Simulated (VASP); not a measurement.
# Sr8Cl7F8 (a cell with a defect) in VASP: single point with LDA

Aim: the single point of Sr8Cl7F8 (a cell with a defect) with LDA.

Everything below comes from runs of VASP 6.6.1. Logs are shortened: lines on timing, memory, paths and dates and some standing lists are left out, and cuts for length are marked.

## Step 1: The cell of the first run

The cell holds a defect, 23 atoms: a = 8.256 Å, b = 8.256 Å, c = 6.962 Å, α = 90.00°, β = 90.00°, γ = 90.00°.

## Step 2: Single point, LDA

File INCAR:

```
SYSTEM = Sr8Cl7F8
ALGO = Fast
EDIFF = 1E-6
ENCUT = 520
GGA = CA
ISIF = 2
ISMEAR = 0
LASPH = .TRUE.
LCHARG = .FALSE.
LREAL = Auto
LWAVE = .FALSE.
NBANDS = 110
NELM = 100
PREC = Accurate
SIGMA = 0.1
```

File KPOINTS:

```
k-points
0
G
  2 2 2
  0 0 0
```

File POSCAR:

```
Sr8Cl7F8
1.0
    8.2561700200      0.0000000000      0.0000000000
    0.0000000000      8.2561700200      0.0000000000
    0.0000000000      0.0000000000      6.9615847900
Sr F Cl
8 8 7
Direct
    0.1249902797      0.1249257219      0.1985601040
    0.3770939785      0.3728055494      0.8042377086
    0.1249824068      0.6248932601      0.1872847978
    0.3771040316      0.8769785485      0.8042931558
    0.6249733215      0.1248795746      0.1994126398
    0.8728704693      0.3727849587      0.8042809459
    0.6249994837      0.6248903532      0.1985968772
    0.8728994173      0.8769879959      0.8042912884
    0.3756727384      0.1248909600      0.0021513779
    0.1249901586      0.3731346366     -0.0033440661
    0.3767378812      0.6248813902     -0.0033108840
    0.1250010595      0.8766868878     -0.0032359011
    0.8743212631      0.1248710961      0.0022257863
    0.6249841013      0.3742053510      0.0021801070
    0.8732209950      0.6249117917     -0.0033235248
    0.6249970613      0.8755776568      0.0021362952
    0.1249511574      0.1248368187      0.6469623133
    0.3729983749      0.3768496764      0.3541373228
    0.3731161050      0.8729269119      0.3541597315
    0.6250244348      0.1249601204      0.6459573697
    0.8770267548      0.3769124173      0.3541424940
    0.6249826478      0.6248256743      0.6470171859
    0.8769170187      0.8728451549      0.3541976539
```

Potentials or basis: VASP PAW LDA potentials, release 64 (Sr_sv, F, Cl).

On the command line:

```console
cat potpaw_LDA.64/Sr_sv/POTCAR potpaw_LDA.64/F/POTCAR potpaw_LDA.64/Cl/POTCAR > POTCAR
mpirun -np 1 vasp_std > vasp.out
```

OUTCAR:

```text
SYSTEM = Sr8Cl7F8
   EDIFF = 1E-6
   ENCUT = 520
   GGA = CA
   ISIF = 2
   ISMEAR = 0
   LASPH = .TRUE.
   LREAL = Auto
   NELM = 100
   PREC = Accurate

 ion  position               nearest neighbor table
   1  0.125  0.125  0.199-  13 2.48   9 2.48  12 2.48  10 2.48  18 3.11  21 3.11  19 3.11  23 3.11
                            17 3.12  17 3.84   6 4.01   8 4.01   2 4.01   4 4.01   5 4.13   5 4.13
   2  0.377  0.373  0.804-  14 2.47   9 2.47  11 2.48  10 2.48  20 3.10  22 3.12  17 3.12  18 3.13
                            18 3.83   3 3.97   5 3.99   1 4.01   7 4.01   6 4.09   4 4.09   4 4.16
   3  0.125  0.625  0.187-  12 2.47  11 2.47  15 2.47  10 2.47  21 3.12  23 3.12  18 3.12  19 3.12
                             8 3.97   4 3.97   6 3.97   2 3.97   1 4.13   7 4.13   7 4.13   1 4.13
   4  0.377  0.877  0.804-  16 2.47   9 2.47  11 2.48  12 2.48  20 3.10  22 3.12  17 3.12  19 3.13
                            19 3.83   3 3.97   5 3.99   7 4.01   1 4.01   8 4.09   2 4.09   2 4.16
   5  0.625  0.125  0.199-   9 2.47  13 2.47  14 2.47  16 2.47  20 3.11  19 3.13  18 3.13  23 3.13
                            21 3.13  20 3.85   4 3.99   6 3.99   8 3.99   2 3.99   1 4.13   7 4.13
   6  0.873  0.373  0.804-  14 2.47  13 2.47  10 2.48  15 2.48  20 3.10  22 3.12  17 3.12  21 3.13
                            21 3.83   3 3.97   5 3.99   1 4.01   7 4.01   2 4.09   8 4.09   8 4.16
   7  0.625  0.625  0.199-  14 2.48  16 2.48  15 2.49  11 2.49  23 3.11  19 3.11  21 3.11  18 3.11
                            22 3.12  22 3.84   4 4.01   6 4.01   8 4.01   2 4.01   5 4.13   5 4.13
   8  0.873  0.877  0.804-  16 2.47  13 2.47  15 2.47  12 2.48  20 3.10  17 3.12  22 3.12  23 3.13
                            23 3.83   3 3.97   5 3.99   1 4.01   7 4.01   4 4.09   6 4.09   6 4.16
   9  0.376  0.125  0.002-   4 2.47   2 2.47   5 2.47   1 2.48
  10  0.125  0.373  0.997-   3 2.47   6 2.48   2 2.48   1 2.48
  11  0.377  0.625  0.997-   3 2.47   4 2.48   2 2.48   7 2.49
  12  0.125  0.877  0.997-   3 2.47   8 2.48   4 2.48   1 2.48
  13  0.874  0.125  0.002-   8 2.47   6 2.47   5 2.47   1 2.48
  14  0.625  0.374  0.002-   6 2.47   2 2.47   5 2.47   7 2.48
  15  0.873  0.625  0.997-   3 2.47   8 2.47   6 2.48   7 2.49
  16  0.625  0.876  0.002-   4 2.47   8 2.47   5 2.47   7 2.48
  17  0.125  0.125  0.647-   8 3.12   4 3.12   6 3.12   2 3.12   1 3.12   1 3.84
  18  0.373  0.377  0.354-   1 3.11   7 3.11   3 3.12   5 3.13   2 3.13   2 3.83
  19  0.373  0.873  0.354-   7 3.11   1 3.11   3 3.12   5 3.13   4 3.13   4 3.83
  20  0.625  0.125  0.646-   6 3.10   2 3.10   8 3.10   4 3.10   5 3.11   5 3.85
  21  0.877  0.377  0.354-   1 3.11   7 3.11   3 3.12   5 3.13   6 3.13   6 3.83
  22  0.625  0.625  0.647-   2 3.12   6 3.12   4 3.12   8 3.12   7 3.12   7 3.84
  23  0.877  0.873  0.354-   7 3.11   1 3.11   3 3.12   5 3.13   8 3.13   8 3.83

  LATTYP: Found a simple tetragonal cell.
 ALAT       =     8.2561700200
 C/A-ratio  =     0.8431978476

  Lattice vectors:

 A1 = (   8.2561700200,   0.0000000000,   0.0000000000)
 A2 = (   0.0000000000,   8.2561700200,   0.0000000000)
 A3 = (   0.0000000000,   0.0000000000,   6.9615847900)

Analysis of symmetry for initial positions (statically):
=====================================================================
 Subroutine PRICEL returns:
 Original cell was already a primitive cell.

 Routine SETGRP: Setting up the symmetry group for a
 simple tetragonal supercell.

 Subroutine GETGRP returns: Found  1 space group operations
 (whereof  1 operations were pure point group operations)
 out of a pool of 16 trial point group operations.

The static configuration has the point symmetry C_1 .

Analysis of symmetry for dynamics (positions and initial velocities):
=====================================================================
 Subroutine PRICEL returns:
 Original cell was already a primitive cell.

 Routine SETGRP: Setting up the symmetry group for a
 simple tetragonal supercell.

 Subroutine GETGRP returns: Found  1 space group operations
 (whereof  1 operations were pure point group operations)
 out of a pool of 16 trial point group operations.

The dynamic configuration has the point symmetry C_1 .

 Subroutine INISYM returns: Found  1 space group operations
 (whereof  1 operations are pure point group operations),
 and found     1 'primitive' translations

----------------------------------------------------------------------------------------

                                     Primitive cell

  volume of cell :     474.5319

  direct lattice vectors                    reciprocal lattice vectors
     8.256170020  0.000000000  0.000000000     0.121121537  0.000000000  0.000000000
[... 68 lines left out ...]
     0.060560768  0.000000000  0.000000000     0.500000000  0.000000000  0.000000000
     0.000000000  0.060560768  0.000000000     0.000000000  0.500000000  0.000000000
     0.000000000  0.000000000  0.071822726     0.000000000  0.000000000  0.500000000

  Length of vectors
     0.060560768  0.060560768  0.071822726

  Shift w.r.t. Gamma in fractional coordinates (k-lattice)
     0.000000000  0.000000000  0.000000000

 Subroutine IBZKPT returns following result:
 ===========================================

 Found      8 irreducible k-points:

 Following reciprocal coordinates:
            Coordinates               Weight
  0.000000  0.000000  0.000000      1.000000
  0.500000  0.000000  0.000000      1.000000
  0.000000  0.500000  0.000000      1.000000
  0.500000  0.500000  0.000000      1.000000
  0.000000  0.000000  0.500000      1.000000
  0.500000  0.000000  0.500000      1.000000
  0.000000  0.500000  0.500000      1.000000
  0.500000  0.500000  0.500000      1.000000
   k-points           NKPTS =      8   k-points in BZ     NKDIM =      8   number of bands    NBANDS=    110
   number of dos      NEDOS =    301   number of ions     NIONS =     23
   total plane-waves  NPLWV = 221184
   dimension x,y,z NGX =    64 NGY =   64 NGZ =   54
   dimension x,y,z NGXF=   128 NGYF=  128 NGZF=  108
   ions per type =               8   8   7
   NGX,Y,Z   is equivalent  to a cutoff of  12.89, 12.89, 12.90 a.u.
   NGXF,Y,Z  is equivalent  to a cutoff of  25.77, 25.77, 25.79 a.u.
 SYSTEM =  Sr8Cl7F8
   PREC   = accura    normal or accurate (medium, high low for compatibility)
   ISTART =      0    job   : 0-new  1-cont  2-samecut
   ICHARG =      2    charge: 1-file 2-atom 10-const
   ISPIN  =      1    spin polarized calculation?
   LNONCOLLINEAR =      F non collinear calculations
   LSORBIT =      F    spin-orbit coupling
   LASPH  =      T    aspherical Exc in radial PAW
   ENCUT  =  520.0 eV  38.22 Ry    6.18 a.u.  15.35 15.35 12.94*2*pi/ulx,y,z
   NELM   =    100;   NELMIN=  2; NELMDL= -5     # of ELM steps
   EDIFF  = 0.1E-05   stopping-criterion for ELM
   LREAL  =      T    real-space projection
   EDIFFG = 0.1E-04   stopping-criterion for IOM
   NSW    =      0    number of steps for IOM
   IBRION =     -1    ionic relax: 0-MD 1-quasi-New 2-CG
   NFREE  =      0    steps in history (QN), initial steepest desc. (CG)
   ISIF   =      2    stress and relaxation
   ISYM   =      2    0-nonsym 1-usesym 2-fastsym
   POTIM  = 0.5000    time-step for ionic-motion
   TEBEG  =    0.0;   TEEND  =   0.0 temperature during run
   PSTRESS=    0.0 pullay stress
   NELECT =     185.0000    total number of electrons
   NUPDOWN=      -1.0000    fix difference up-down
   EMIN   =  10.00;   EMAX   =-10.00  energy-range for DOS
   EFERMI =   0.00;   METHOD = LEGACY
   ISMEAR =     0;   SIGMA  =   0.10  broadening in eV -4-tet -1-fermi 0-gaus
   EFERMI_NEDOS =   21; number of points for ismear=-14 and -15
   IALGO  =     68    algorithm
   IMIX   =      4    mixing-type and parameters
     AMIX     =   0.40;   BMIX     =  1.00
     AMIX_MAG =   1.60;   BMIX_MAG =  1.00
  volume/ion in A,a.u.               =      20.63       139.23
  Fermi-wavevector in a.u.,A,eV,Ry     =   1.195942  2.260004 19.460118  1.430278
  Thomas-Fermi vector in A             =   2.331895
   LORBIT       =      0    0 simple, 1 ext, 2 COOP (PROOUT), +10 PAW based schemes
   GGA     = CA    functional components
   LHFCALC =     F    Hartree Fock is set to
   AEXX    =    0.0000 exact exchange contribution
   IVDW    =     0    specifies the selected vdW correction
   LEPSILON=     F    determine dielectric tensor
   LRPA    =     F    only Hartree local field effects (RPA)
 non-spin polarized calculation
 RMM-DIIS sequential band-by-band and
 Gauss-broadening in eV      SIGMA  =   0.10
  energy-cutoff  :      520.00
  volume of cell :      474.53
 maximum number of plane-waves:     12828
 NGX is ok and might be reduce to    64
   NGX = 31   NGY = 31   NGZ = 25

 number of electron     185.0000044 magnetization

 Free energy of the ion-electron system (eV)
  ---------------------------------------------------
  ext. energy  EPLUGINS =         0.00000000
  ---------------------------------------------------
  free energy    TOTEN  =      -125.09324720 eV

  energy without entropy =     -125.07084555  energy(sigma->0) =     -125.08204638

 E-fermi :   4.7947     XC(G=0):  -9.6560

 val. band max:        4.7822334438   @ k =   0.5000   0.5000   0.0000
 cond. band min:       4.8029738091   @ k =   0.0000   0.0000   0.5000
 fundamental gap:      0.0207403653
 Fermi energy:         4.7947144473

 k-point     1 :       0.0000    0.0000    0.0000
  band No.  band energies     occupation
      1     -31.8960      2.00000
      2     -31.8598      2.00000
      3     -31.8595      2.00000
      4     -31.8477      2.00000
      5     -31.8474      2.00000
      6     -31.8427      2.00000
[... 845 lines left out ...]
    103       7.5568      0.00000
    104       7.8248      0.00000
 [bands above 104 left out]

------------------------ aborting loop because EDIFF is reached ----------------------------------------

  FORCE on cell =-STRESS in cart. coord.  units (eV):
  Direction    XX          YY          ZZ          XY          YZ          ZX
  --------------------------------------------------------------------------------------
  -------------------------------------------------------------------------------------
  Total      -10.1999748    -10.1990784    -10.5612067     -0.0000080     -0.0005551     -0.0003501
  in kB      -34.4385064    -34.4354799    -35.6581456     -0.0000271     -0.0018741     -0.0011822
  external PRESSURE =     -34.8440440 kB  Pullay stress =       0.0000000 kB

 VOLUME and BASIS-vectors are now :
 -----------------------------------------------------------------------------
  energy-cutoff  :      520.00
  volume of cell :      474.53
      direct lattice vectors                 reciprocal lattice vectors
     8.256170020  0.000000000  0.000000000     0.121121537  0.000000000  0.000000000
     0.000000000  8.256170020  0.000000000     0.000000000  0.121121537  0.000000000
     0.000000000  0.000000000  6.961584790     0.000000000  0.000000000  0.143645453

 POSITION                                       TOTAL-FORCE (eV/Angst)
 -----------------------------------------------------------------------------------
      1.03194      1.03141      1.38229         0.000425     -0.000813      0.055160
      3.11335      3.07795      5.59877        -0.005352      0.004866     -0.061329
      1.03188      5.15922      1.30380         0.000350      0.000329      0.063395
      3.11344      7.24048      5.59916        -0.006319     -0.005001     -0.062163
      5.15989      1.03103      1.38823         0.000687      0.000626      0.056852
      7.20657      3.07778      5.59907         0.005713      0.005348     -0.061770
[... 15 lines left out ...]
      5.15996      5.15867      4.50427         0.000014      0.001019     -0.006501
      7.23998      7.20636      2.46578         0.001068      0.000823      0.002160
 -----------------------------------------------------------------------------------
    total drift:                               -0.000564     -0.003638      0.007066

  FREE ENERGIE OF THE ION-ELECTRON SYSTEM (eV)
  ---------------------------------------------------
  free  energy   TOTEN  =      -125.0932472029 eV

  energy  without entropy=     -125.0708455519  energy(sigma->0) =     -125.08204638
```

Wall time 8 min (1 thread of Intel Xeon 6975P-C (Granite Rapids), shared host); peak memory 0.52 GiB.

What came out:

```
Free energy            : -125.0932 eV
Pressure               : -3.5 GPa
Largest force          : 0.063 eV/Å
Band gap on the k mesh : zero (an odd number of electrons rules out a gap without spin polarisation)
```

Forces on the atoms (eV/Å):
```
Sr   0.000 -0.001  0.055
Sr  -0.005  0.005 -0.061
Sr   0.000  0.000  0.063
Sr  -0.006 -0.005 -0.062
Sr   0.001  0.001  0.057
Sr   0.006  0.005 -0.062
Sr   0.000  0.000  0.054
Sr   0.006 -0.005 -0.062
F    0.000  0.000  0.007
F    0.000 -0.004  0.000
F    0.005  0.000  0.000
F    0.000  0.004 -0.001
F   -0.001  0.000  0.007
F    0.000  0.000  0.007
F   -0.004 -0.001  0.000
F    0.000 -0.001  0.008
Cl   0.001  0.001 -0.006
Cl   0.000  0.001  0.003
Cl  -0.002  0.000  0.002
Cl   0.000 -0.001 -0.005
Cl   0.000  0.000  0.003
Cl   0.000  0.001 -0.007
Cl   0.001  0.001  0.002
```

Caveat: the k points lie up to 0.45 Å⁻¹ apart, too coarse for converged energies and pressures of a metal; an odd number of electrons without spin polarisation forces a metal; a magnetic or distorted state may lie lower.
